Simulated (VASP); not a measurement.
Input of a VASP 6.6.1 run:

File POSCAR:

```
Ru
1.0
    2.7058000000      0.0000000000      0.0000000000
   -1.3529000000      2.3432915400      0.0000000000
    0.0000000000      0.0000000000      4.2819000000
Ru
2
Direct
    0.3333333300      0.6666666700      0.2500000000
    0.6666666700      0.3333333300      0.7500000000
```

INCAR.step1

```
PREC = Accurate
ENCUT = 620
ISMEAR = -1
SIGMA = 0.1
LREAL = F
LASPH = T
NELM = 120
NBANDS = 23
GGA = PE
ALGO = Normal
EDIFF = 1E-5
LWAVE = T
LCHARG = F
GGA_COMPAT = F
```

INCAR.step2

```
PREC = Accurate
ENCUT = 620
EDIFF = 1E-6
ISMEAR = -1
SIGMA = 0.1
LREAL = F
LASPH = T
NELM = 120
ALGO = Normal
ISIF = 2
LWAVE = F
LCHARG = T
METAGGA = R2SCAN
LMIXTAU = T
LELF = T
LVHAR = T
NBANDS = 23
ISTART = 1
GGA_COMPAT = F
```

File KPOINTS:

```
regular mesh
0
Gamma
  14 14 8
```

Potentials or basis: VASP PAW PBE potentials, release 64 (Ru_sv).

The run is started by

```bash
$ cat potpaw_PBE.64/Ru_sv/POTCAR > POTCAR
$ cp INCAR.step1 INCAR
$ mpirun -np 1 vasp_std > vasp.out
$ cp INCAR.step2 INCAR
$ mpirun -np 1 vasp_std > vasp.out
```

Question: What does it give for the band gap on the k mesh?

Answer: Zero (bands 16 and 17 overlap by 3.27 eV).

Question: Estimate the pressure.

Answer: -1.7 GPa.

Stress tensor (GPa, compression positive):
```
-1.04  0.00  0.00
 0.00 -1.04  0.00
 0.00  0.00 -3.06
```

Caveat: the PAW data sets were made with another functional, which shifts forces and pressure a little.

Time and hardware: the r2SCAN single point behind this (2 atoms in its input) needed 6.1 min of wall time on one MPI rank of AMD EPYC 7R43 (Zen 3). The host was shared, so the time is rough.
